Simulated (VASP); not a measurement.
# Y (Im-3m) in VASP: single point with PBEsol

Aim: the single point of Y with PBEsol.

All numbers are computed with VASP 6.6.1; they aren't measurements. Logs are shortened: lines on timing, memory, paths and dates and some standing lists are left out, and cuts for length are marked.

## Step 1: The cell of the first run

The structure is cubic, space group Im-3m (No. 229). Conventional cell: a = 3.582 Å, b = 3.582 Å, c = 3.582 Å, α = 90.00°, β = 90.00°, γ = 90.00°. Within 4.1 Å of Y (site symmetry m-3m) lie 14 Y at 3.10 to 3.58 Å.

This isn't the form of Y at room conditions, which is hcp.

## Step 2: Single point, PBEsol

The input, INCAR:

```
PREC = Accurate
ENCUT = 500
EDIFF = 1E-6
ISMEAR = 0
SIGMA = 0.1
LREAL = False
LASPH = True
NELM = 120
ALGO = Normal
ISIF = 2
LWAVE = False
LCHARG = False
GGA = PS
NBANDS = 12
GGA_COMPAT = False
```

The input, KPOINTS:

```
Automatic mesh
0
Gamma
  8 8 8
```

The input, POSCAR:

```
Y
1.0
   -1.7912332522      1.7912332522      1.7912332522
    1.7912332522     -1.7912332522      1.7912332522
    1.7912332522      1.7912332522     -1.7912332522
Y
1
Direct
    0.0000000000      0.0000000000      0.0000000000
```

Potentials or basis: VASP PAW PBE potentials, release 64 (Y_sv).

Started as:

```
$ cat potpaw_PBE.64/Y_sv/POTCAR > POTCAR
$ mpirun -np 1 vasp_std > vasp.out
```

OUTCAR:

```text
PREC = Accurate
   ENCUT = 500
   EDIFF = 1E-6
   ISMEAR = 0
   LREAL = False
   LASPH = True
   NELM = 120
   ISIF = 2
   GGA = PS

 ion  position               nearest neighbor table
   1  0.000  0.000  0.000-

  LATTYP: Found a body centered cubic cell.
 ALAT       =     3.5824665044

  Lattice vectors:

 A1 = (  -1.7912332522,   1.7912332522,   1.7912332522)
 A2 = (   1.7912332522,  -1.7912332522,   1.7912332522)
 A3 = (   1.7912332522,   1.7912332522,  -1.7912332522)

Analysis of symmetry for initial positions (statically):
=====================================================================
 Subroutine PRICEL returns:
 Original cell was already a primitive cell.

 Routine SETGRP: Setting up the symmetry group for a
 body centered cubic supercell.

 Subroutine GETGRP returns: Found 48 space group operations
 (whereof 48 operations were pure point group operations)
 out of a pool of 48 trial point group operations.

The static configuration has the point symmetry O_h .

Analysis of symmetry for dynamics (positions and initial velocities):
=====================================================================
 Subroutine PRICEL returns:
 Original cell was already a primitive cell.

 Routine SETGRP: Setting up the symmetry group for a
 body centered cubic supercell.

 Subroutine GETGRP returns: Found 48 space group operations
 (whereof 48 operations were pure point group operations)
 out of a pool of 48 trial point group operations.

The dynamic configuration has the point symmetry O_h .

 Subroutine INISYM returns: Found 48 space group operations
 (whereof 48 operations are pure point group operations),
 and found     1 'primitive' translations

----------------------------------------------------------------------------------------

                                     Primitive cell

  volume of cell :      22.9888

  direct lattice vectors                    reciprocal lattice vectors
    -1.791233252  1.791233252  1.791233252     0.000000000  0.279137292  0.279137292
     1.791233252 -1.791233252  1.791233252     0.279137292  0.000000000  0.279137292
     1.791233252  1.791233252 -1.791233252     0.279137292  0.279137292  0.000000000

  length of vectors
     3.102507001  3.102507001  3.102507001     0.394759745  0.394759745  0.394759745

  position of ions in fractional coordinates (direct lattice)
     0.000000000  0.000000000  0.000000000

  ion indices of the primitive-cell ions
   primitive index   ion index
                 1           1

----------------------------------------------------------------------------------------

 KPOINTS: Automatic mesh

Automatic generation of k-mesh.
 Grid dimensions read from file:
 generate k-points for:    8    8    8

 Generating k-lattice:

  Cartesian coordinates                     Fractional coordinates (reciprocal lattice)
     0.000000000  0.034892162  0.034892162     0.125000000  0.000000000  0.000000000
     0.034892162  0.000000000  0.034892162     0.000000000  0.125000000  0.000000000
     0.034892162  0.034892162  0.000000000     0.000000000  0.000000000  0.125000000

  Length of vectors
     0.049344968  0.049344968  0.049344968

  Shift w.r.t. Gamma in fractional coordinates (k-lattice)
     0.000000000  0.000000000  0.000000000

 Subroutine IBZKPT returns following result:
 ===========================================

 Found     29 irreducible k-points:

 Following reciprocal coordinates:
            Coordinates               Weight
  0.000000  0.000000  0.000000      1.000000
  0.125000  0.000000  0.000000     12.000000
  0.250000  0.000000  0.000000     12.000000
  0.375000  0.000000  0.000000     12.000000
  0.500000  0.000000  0.000000      6.000000
  0.125000  0.125000  0.000000     24.000000
[... 16 lines left out ...]
 -0.250000  0.250000  0.250000      6.000000
 -0.375000  0.375000  0.250000     24.000000
 [... further k-points ...]
   k-points           NKPTS =     29   k-points in BZ     NKDIM =     29   number of bands    NBANDS=     12
   number of dos      NEDOS =    301   number of ions     NIONS =      1
   total plane-waves  NPLWV =  13824
   dimension x,y,z NGX =    24 NGY =   24 NGZ =   24
   dimension x,y,z NGXF=    48 NGYF=   48 NGZF=   48
   ions per type =               1
   NGX,Y,Z   is equivalent  to a cutoff of  12.86, 12.86, 12.86 a.u.
   NGXF,Y,Z  is equivalent  to a cutoff of  25.72, 25.72, 25.72 a.u.
 SYSTEM =  unknown system
   PREC   = accura    normal or accurate (medium, high low for compatibility)
   ISTART =      0    job   : 0-new  1-cont  2-samecut
   ICHARG =      2    charge: 1-file 2-atom 10-const
   ISPIN  =      1    spin polarized calculation?
   LNONCOLLINEAR =      F non collinear calculations
   LSORBIT =      F    spin-orbit coupling
   LASPH  =      T    aspherical Exc in radial PAW
   ENCUT  =  500.0 eV  36.75 Ry    6.06 a.u.   5.66  5.66  5.66*2*pi/ulx,y,z
   NELM   =    120;   NELMIN=  2; NELMDL= -5     # of ELM steps
   EDIFF  = 0.1E-05   stopping-criterion for ELM
   LREAL  =      F    real-space projection
   EDIFFG = 0.1E-04   stopping-criterion for IOM
   NSW    =      0    number of steps for IOM
   IBRION =     -1    ionic relax: 0-MD 1-quasi-New 2-CG
   NFREE  =      0    steps in history (QN), initial steepest desc. (CG)
   ISIF   =      2    stress and relaxation
   ISYM   =      2    0-nonsym 1-usesym 2-fastsym
   POTIM  = 0.5000    time-step for ionic-motion
   TEBEG  =    0.0;   TEEND  =   0.0 temperature during run
   PSTRESS=    0.0 pullay stress
   NELECT =      11.0000    total number of electrons
   NUPDOWN=      -1.0000    fix difference up-down
   EMIN   =  10.00;   EMAX   =-10.00  energy-range for DOS
   EFERMI =   0.00;   METHOD = LEGACY
   ISMEAR =     0;   SIGMA  =   0.10  broadening in eV -4-tet -1-fermi 0-gaus
   EFERMI_NEDOS =   21; number of points for ismear=-14 and -15
   IALGO  =     38    algorithm
   IMIX   =      4    mixing-type and parameters
     AMIX     =   0.40;   BMIX     =  1.00
     AMIX_MAG =   1.60;   BMIX_MAG =  1.00
  volume/ion in A,a.u.               =      22.99       155.14
  Fermi-wavevector in a.u.,A,eV,Ry     =   1.280463  2.419724 22.307903  1.639585
  Thomas-Fermi vector in A             =   2.412889
   LORBIT       =      0    0 simple, 1 ext, 2 COOP (PROOUT), +10 PAW based schemes
   GGA     = PS    functional components
   LHFCALC =     F    Hartree Fock is set to
   AEXX    =    0.0000 exact exchange contribution
   IVDW    =     0    specifies the selected vdW correction
   LEPSILON=     F    determine dielectric tensor
   LRPA    =     F    only Hartree local field effects (RPA)
 non-spin polarized calculation
 Gauss-broadening in eV      SIGMA  =   0.10
  energy-cutoff  :      500.00
  volume of cell :       22.99
 maximum number of plane-waves:       603
   NGX = 11   NGY = 11   NGZ = 11

 number of electron      11.0000001 magnetization

 Free energy of the ion-electron system (eV)
  ---------------------------------------------------
  ext. energy  EPLUGINS =         0.00000000
  ---------------------------------------------------
  free energy    TOTEN  =        -6.27381331 eV

  energy without entropy =       -6.25607726  energy(sigma->0) =       -6.26494528

 E-fermi :   4.8558     XC(G=0): -11.0347

 val. band max:        4.8514929764   @ k =   0.3750   0.1250   0.0000
 cond. band min:       4.8634854073   @ k =  -0.2500   0.2500   0.2500
 fundamental gap:      0.0119924309
 Fermi energy:         4.8557628013

 k-point     1 :       0.0000    0.0000    0.0000
  band No.  band energies     occupation
      1     -37.1421      2.00000
      2     -16.3401      2.00000
      3     -16.3401      2.00000
      4     -16.3401      2.00000
      5      -0.2165      2.00000
      6       6.9551      0.00000
      7       6.9551      0.00000
      8       6.9551      0.00000
      9       9.7303      0.00000
     10       9.7303      0.00000
     11      16.5432      0.00000
     12      16.5432      0.00000

 k-point     2 :       0.1250    0.0000    0.0000
  band No.  band energies     occupation
      1     -37.1004      2.00000
      2     -16.6123      2.00000
      3     -16.4172      2.00000
      4     -16.3437      2.00000
      5       0.3883      2.00000
      6       6.5129      0.00000
      7       6.6964      0.00000
      8       7.5581      0.00000
      9       9.1590      0.00000
     10       9.6968      0.00000
     11      17.1401      0.00000
     12      17.6408      0.00000

 k-point     3 :       0.2500    0.0000    0.0000
  band No.  band energies     occupation
      1     -36.9979      2.00000
      2     -17.2235      2.00000
      3     -16.5981      2.00000
      4     -16.3529      2.00000
      5       1.7093      2.00000
      6       5.6571      0.00000
      7       5.9492      0.00000
      8       9.2565      0.00000
      9       9.2700      0.00000
     10       9.8242      0.00000
     11      17.3545      0.00000
     12      19.7636      0.00000
[... 286 lines left out ...]
 k-point    23 :      -0.2500    0.2500    0.2500
  band No.  band energies     occupation
      1     -36.8763      2.00000
      2     -17.2665      2.00000
      3     -16.8835      2.00000
      4     -16.8835      2.00000
      5       3.2082      2.00000
      6       4.8635      0.91303
      7       7.2579      0.00000
      8       7.2579      0.00000
      9       9.0871      0.00000
     10      10.9500      0.00000
     11      17.4360      0.00000
     12      22.1557      0.00000

 k-point    24 :      -0.3750    0.3750    0.2500
  band No.  band energies     occupation
      1     -36.7883      2.00000
      2     -17.5738      2.00000
      3     -17.0747      2.00000
      4     -16.9429      2.00000
      5       3.5710      2.00000
      6       4.0739      2.00000
      7       7.2596      0.00000
      8       7.8468      0.00000
      9      11.1156      0.00000
     10      11.2469      0.00000
     11      18.0248      0.00000
     12      19.8457      0.00000

 [... further k-points ...]

------------------------ aborting loop because EDIFF is reached ----------------------------------------

  FORCE on cell =-STRESS in cart. coord.  units (eV):
  Direction    XX          YY          ZZ          XY          YZ          ZX
  --------------------------------------------------------------------------------------
  -------------------------------------------------------------------------------------
  Total        2.7554050      2.7554050      2.7554050      0.0000000      0.0000000     -0.0000000
  in kB      192.0346498    192.0346498    192.0346498      0.0000000      0.0000000     -0.0000000
  external PRESSURE =     192.0346498 kB  Pullay stress =       0.0000000 kB

 VOLUME and BASIS-vectors are now :
 -----------------------------------------------------------------------------
  energy-cutoff  :      500.00
  volume of cell :       22.99
      direct lattice vectors                 reciprocal lattice vectors
    -1.791233252  1.791233252  1.791233252     0.000000000  0.279137292  0.279137292
     1.791233252 -1.791233252  1.791233252     0.279137292  0.000000000  0.279137292
     1.791233252  1.791233252 -1.791233252     0.279137292  0.279137292  0.000000000

 POSITION                                       TOTAL-FORCE (eV/Angst)
 -----------------------------------------------------------------------------------
      0.00000      0.00000      0.00000         0.000000      0.000000      0.000000
 -----------------------------------------------------------------------------------
    total drift:                               -0.000000      0.000000      0.000000

  FREE ENERGIE OF THE ION-ELECTRON SYSTEM (eV)
  ---------------------------------------------------
  free  energy   TOTEN  =        -6.2738133082 eV

  energy  without entropy=       -6.2560772589  energy(sigma->0) =       -6.26494528
```

Wall time 8.2 s (1 thread of AMD EPYC 7R13 (Zen 3), shared host); peak memory 0.12 GiB.

What came out:

| Property | Result |
| --- | --- |
| Free energy | -6.2738 eV |
| Pressure | 19.2 GPa |
| Band gap on the k mesh | zero (an odd number of electrons rules out a gap without spin polarisation) |

Levels at points of the mesh, in eV from the Fermi level:
| k point | band 2 | band 3 | band 4 | band 5 | band 6 | band 7 | band 8 | band 9 |
| --- | --- | --- | --- | --- | --- | --- | --- | --- |
| (0.00, 0.00, 0.00) | -21.20 | -21.20 | -21.20 | -5.07 | 2.10 | 2.10 | 2.10 | 4.87 |
| (0.50, 0.00, 0.00) | -22.86 | -21.70 | -21.22 | -2.59 | -0.12 | 2.52 | 5.02 | 5.91 |
| (0.50, 0.50, 0.50) | -22.30 | -22.30 | -22.30 | -2.51 | -2.51 | 7.69 | 7.69 | 7.69 |

Caveat: the cell stands under pressure; the PAW data sets were made with another functional, which shifts forces and pressure a little.
